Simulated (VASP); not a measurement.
Al14GeN16 (a cell with a defect), 31 atoms in the cell. The cell holds a defect, 31 atoms: a = 6.260 Å, b = 6.260 Å, c = 10.035 Å, α = 90.00°, β = 90.00°, γ = 120.00°. 

* Program: VASP 6.6.1
* Task: single point
* Functional: PBE
* Potentials or basis: VASP PAW PBE potentials, release 64 (Ge_d, N, Al)
* Cutoff: 520 eV
* k mesh: 1 × 1 × 1
* Occupations: fermi-dirac, width 0.01 eV
* Spin: no spin polarisation
* Dipole correction: no
* Charge: -2
* Further INCAR settings: LREAL = Auto; ALGO = Normal; EDIFF = 1e-06; NBANDS = 89; NELECT = 138.0

Potentials or basis: VASP PAW PBE potentials, release 64 (Ge_d, N, Al).

The run is started by

```console
$ cat potpaw_PBE.64/Ge_d/POTCAR potpaw_PBE.64/N/POTCAR potpaw_PBE.64/Al/POTCAR > POTCAR
$ mpirun -np 1 vasp_gam > vasp.out
```

Hardware: 1 thread of Intel(R) Xeon(R) Processor (Emerald Rapids), with other jobs on the host.

Problem. Estimate the wall time of this run.

Solution. Wall time 88 s on 1 thread of Intel(R) Xeon(R) Processor (Emerald Rapids) (shared host), peak memory 0.42 GiB. Counts: scf iterations 17, k points 1.
